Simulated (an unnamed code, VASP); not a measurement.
**One calculation of Sc2Cd, two programs**

```
CELL_PARAMETERS angstrom
0.00000 4.17345 4.17345
4.17345 0.00000 4.17345
4.17345 4.17345 0.00000
ATOMIC_POSITIONS crystal
Sc 0.12500 0.12500 0.12500
Sc 0.62500 0.12500 0.12500
Sc 0.12500 0.12500 0.62500
Sc 0.12500 0.62500 0.12500
Cd 0.50000 0.50000 0.50000
Cd 0.75000 0.75000 0.75000
```

Alike in both runs: task relaxation of cell and atoms; functional PBE; k mesh 8 × 8 × 8; occupations gaussian, width 0.1 eV; no spin polarisation.

```csv
,VASP,unnamed code
version,VASP 6.6.1,unnamed code
potentials or method,"VASP PAW PBE potentials, release 64 (Sc_sv, Cd)","scalar-relativistic, plane waves, PAW"
plane-wave cutoff (eV),600,420
valence electrons in the cell,68,84
```

|  | VASP | unnamed code | unnamed code less VASP |
| --- | --- | --- | --- |
| gap on the k mesh at the Fermi level, each at its own relaxed structure (eV) | none | none | - |
| relaxed volume (Å³/atom) | 24.14 | 24.09 | -0.049 |
| relaxed length of the cell vector where the two differ most in proportion (Å) | 5.894 | 5.890 | -0.0040 |

A gap of «none» marks a metal or a gap that the smearing closes. VASP's potentials hold 68 valence electrons a cell and the unnamed code's 84, so a difference there can come from the potentials and not from the codes.

Run times:

|  | VASP | unnamed code |
| --- | --- | --- |
| wall time | not given | 51 s |
| run on | 1 core | 1 thread |
| processor | Intel Xeon 6975P-C (Granite Rapids) | Arm Neoverse V1 |
| launch command | `mpirun -np 1 vasp_std > vasp.out` | `dft run input.yaml --threads 1 --pin off --max-ram 2560MiB --backend cpu --events-out ev --progress --plain --runs-dir out` |

Each time is that of a single run on a shared host, so it is rough. The unnamed code's time covers its whole relaxation, of 3 steps. The unnamed code was a development build.
